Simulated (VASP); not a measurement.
# SnO (Pm-3m) in VASP: further runs, part 2 of 2

VASP 6.6.1.

### Step 4. Relaxation of cell and atoms, PBEsol-based global hybrid with 25 % exact exchange

POSCAR reads:

```
SnO
1.0
    3.1319300000      0.0000000000      0.0000000000
    0.0000000000      3.1319300000      0.0000000000
    0.0000000000      0.0000000000      3.1319300000
Sn O
1 1
Direct
    0.0000000000      0.0000000000      0.0000000000
    0.5000000000      0.5000000000      0.5000000000
```

INCAR.step1 reads:

```
SYSTEM = SnO
PREC     = Accurate       ! precision mode
ENCUT    = 600            ! plane-wave cutoff, eV
EDIFF    = 1E-5           ! SCF threshold, eV
ISMEAR   = -1             ! smearing method
SIGMA    = 0.05           ! smearing width, eV
LREAL    = .False.        ! projectors in reciprocal space
LASPH    = .True.         ! aspherical terms in the spheres
NELM     = 120            ! most SCF steps
ALGO     = Normal         ! electronic algorithm
LWAVE    = .True.         ! write WAVECAR
LCHARG   = .False.        ! write CHGCAR
GGA      = PE             ! functional
NBANDS   = 17             ! bands
GGA_COMPAT= .False.      
IBRION   = 2              ! ionic algorithm
ISIF     = 3              ! what is computed and relaxed
EDIFFG   = -0.005         ! ionic threshold
NELMIN   = 4            
NSW      = 100            ! ionic steps
```

INCAR.step2 reads:

```
SYSTEM = SnO
PREC     = Accurate       ! precision mode
ENCUT    = 600            ! plane-wave cutoff, eV
EDIFF    = 1E-7           ! SCF threshold, eV
ISMEAR   = -1             ! smearing method
SIGMA    = 0.05           ! smearing width, eV
LREAL    = .False.        ! projectors in reciprocal space
LASPH    = .True.         ! aspherical terms in the spheres
NELM     = 120            ! most SCF steps
ALGO     = Normal         ! electronic algorithm
ISIF     = 3              ! what is computed and relaxed
LWAVE    = .False.        ! write WAVECAR
LCHARG   = .False.        ! write CHGCAR
GGA      = PS             ! functional
LHFCALC  = .True.         ! exact exchange
AEXX     = 0.25           ! exact-exchange fraction
PRECFOCK = Normal       
IBRION   = 2              ! ionic algorithm
NSW      = 60             ! ionic steps
EDIFFG   = -0.01          ! ionic threshold
ISTART   = 1            
GGA_COMPAT= .False.      
NELMIN   = 4
```

KPOINTS reads:

```
regular mesh
0
Gamma
  5 5 5
  0 0 0
```

Potentials or basis: VASP PAW PBE potentials, release 64 (Sn_d, O).

The run is started by

```sh
> cat potpaw_PBE.64/Sn_d/POTCAR potpaw_PBE.64/O/POTCAR > POTCAR
> cp INCAR.step1 INCAR
> mpirun -np 1 vasp_std > vasp.out
> cp INCAR.step2 INCAR
> mpirun -np 1 vasp_std > vasp.out
```

OUTCAR:

```text
SYSTEM = SnO
   PREC = Accurate
   ENCUT = 600
   EDIFF = 1E-7
   ISMEAR = -1
   LREAL = .False.
   LASPH = .True.
   NELM = 120
   ISIF = 3
   GGA = PS
   LHFCALC = .True.
   AEXX = 0.25
   PRECFOCK = Normal
   IBRION = 2
   NSW = 60
   EDIFFG = -0.01
   ISTART = 1
   NELMIN = 4

 ion  position               nearest neighbor table
   1  0.000  0.000  0.000-   2 2.71   2 2.71   2 2.71   2 2.71   2 2.71   2 2.71   2 2.71   2 2.71

   2  0.500  0.500  0.500-   1 2.71   1 2.71   1 2.71   1 2.71   1 2.71   1 2.71   1 2.71   1 2.71

  LATTYP: Found a simple cubic cell.
 ALAT       =     3.1319300000

  Lattice vectors:

 A1 = (   3.1319300000,   0.0000000000,   0.0000000000)
 A2 = (   0.0000000000,   3.1319300000,   0.0000000000)
 A3 = (   0.0000000000,   0.0000000000,   3.1319300000)
[... 177 lines left out ...]
  Total       -1.4084342     -1.4084342     -1.4084342      0.0000000     -0.0000000      0.0000000
  in kB      -73.4532459    -73.4532459    -73.4532459      0.0000000     -0.0000000      0.0000000
  external PRESSURE =     -73.4532459 kB  Pullay stress =       0.0000000 kB
[... 59 lines left out ...]
--------------------------------------- Ionic step        3  -------------------------------------------

 number of electron      20.0000001 magnetization

 Free energy of the ion-electron system (eV)
  ---------------------------------------------------
  ext. energy  EPLUGINS =         0.00000000
  ---------------------------------------------------
  free energy    TOTEN  =       -13.75842752 eV

  energy without entropy =      -13.75842752  energy(sigma->0) =      -13.75842752

 E-fermi :   8.7604     XC(G=0):  -9.2941

 val. band max:        7.5802212448   @ k =   0.4000   0.2000   0.0000
 cond. band min:      10.0826819437   @ k =   0.4000   0.4000   0.4000
 fundamental gap:      2.5024606989
 Fermi energy:         8.7604488442

 k-point     1 :       0.0000    0.0000    0.0000
  band No.  band energies     occupation
      1     -15.7856      2.00000
      2     -15.7856      2.00000
      3     -15.3601      2.00000
      4     -15.3601      2.00000
      5     -15.3601      2.00000
      6     -12.4579      2.00000
      7      -0.1176      2.00000
      8       4.7369      2.00000
      9       4.7369      2.00000
     10       4.7369      2.00000
     11      17.8100      0.00000
     12      18.5906      0.00000
     13      18.5908      0.00000
     14      18.5908      0.00000
[... 180 lines left out ...]
  FREE ENERGIE OF THE ION-ELECTRON SYSTEM (eV)
  ---------------------------------------------------
  free  energy   TOTEN  =       -13.7584275159 eV

  energy  without entropy=      -13.7584275159  energy(sigma->0) =      -13.75842752

 reached required accuracy - stopping structural energy minimisation
```

OUTCAR.step1:

```text
SYSTEM = SnO
   PREC = Accurate
   ENCUT = 600
   EDIFF = 1E-5
   ISMEAR = -1
   LREAL = .False.
   LASPH = .True.
   NELM = 120
   GGA = PE
   IBRION = 2
   ISIF = 3
   EDIFFG = -0.005
   NELMIN = 4
   NSW = 100
[... 296 lines left out ...]
 cond. band min:       8.8299095931   @ k =   0.4000   0.4000   0.4000
 fundamental gap:      1.2621249875
 Fermi energy:         8.1998768114

 k-point     1 :       0.0000    0.0000    0.0000
  band No.  band energies     occupation
      1     -13.7221      2.00000
      2     -13.7221      2.00000
      3     -13.3746      2.00000
      4     -13.3746      2.00000
      5     -13.3746      2.00000
      6      -9.8545      2.00000
[... 218 lines left out ...]
  FREE ENERGIE OF THE ION-ELECTRON SYSTEM (eV)
  ---------------------------------------------------
  free  energy   TOTEN  =        -9.8457390975 eV

  energy  without entropy=       -9.8457378968  energy(sigma->0) =       -9.84573850

 reached required accuracy - stopping structural energy minimisation
```

Wall time 55 min (1 thread of Oxide Virtual Turin-like, shared host); peak memory 0.15 GiB.

Results:

```yaml
Free_energy: -13.7584 eV
Relaxed_volume: 14.35 Å³/atom
Relaxed_cell: a = 3.062 Å, b = 3.062 Å, c = 3.062 Å, α = 90.00°, β = 90.00°, γ = 90.00°
Space_group_after_relaxing_to_0.1_Å: Pm-3m (No. 221)
Energy_gained_by_relaxing: 24.8 meV/atom
Ionic_steps: 3
Pressure_after_relaxing: 0.0 GPa
Band_gap_on_the_k_mesh: 2.50 eV (least direct gap 3.17 eV)
```

The path:
| step | energy change (eV) | largest force (eV/Å) | pressure (GPa) | volume (Å³) |
| --- | --- | --- | --- | --- |
| 1 | 0.0000 | 0.0000 | -7.35 | 30.72 |
| 2 | -0.0348 | 0.0000 | 4.87 | 27.70 |
| 3 | -0.0495 | 0.0000 | -0.01 | 28.70 |

Final structure:
```
Sn O
1.0
     3.06163    0.00000    0.00000
     0.00000    3.06163    0.00000
     0.00000    0.00000    3.06163
Sn O
1 1
Direct
  0.00000 0.00000 0.00000
  0.50000 0.50000 0.50000
```

Caveat: the PAW data sets were made with another functional, which shifts forces and pressure a little; spin-orbit coupling is left out, which moves the levels of the heavy elements; an odd mesh through Γ misses points on the zone boundary, where band edges can lie.

### Step 5. Summary

```csv
task,level,cell,cutoff (eV),smearing,grid for exact exchange (PRECFOCK),share of exact exchange,screening parameter,gap on the mesh (eV),pressure (GPa)
single point,PBE-based screened hybrid with 25 % exact exchange,as given,520,fermi-dirac 0.05 eV,Normal,0.25,0.4 1/Å,1.70,-3.1
single point,PBE,as given,600,fermi-dirac 0.03 eV,-,-,-,1.26,0.1
relaxation of cell and atoms,PBEsol-based global hybrid with 25 % exact exchange,relaxed,600,fermi-dirac 0.05 eV,Normal,0.25,-,2.50,0.0
```

Alike in all rows: potentials or basis VASP PAW PBE potentials, release 64 (Sn_d, O); no spin polarisation; k mesh 5 × 5 × 5.

Caveats: spin-orbit coupling is left out, which moves the levels of the heavy elements; an odd mesh through Γ misses points on the zone boundary, where band edges can lie; the PAW data sets were made with another functional, which shifts forces and pressure a little (at least some runs); the cell stands under tension (at least some runs).

Absolute energies hang on the potentials; compare differences alone.
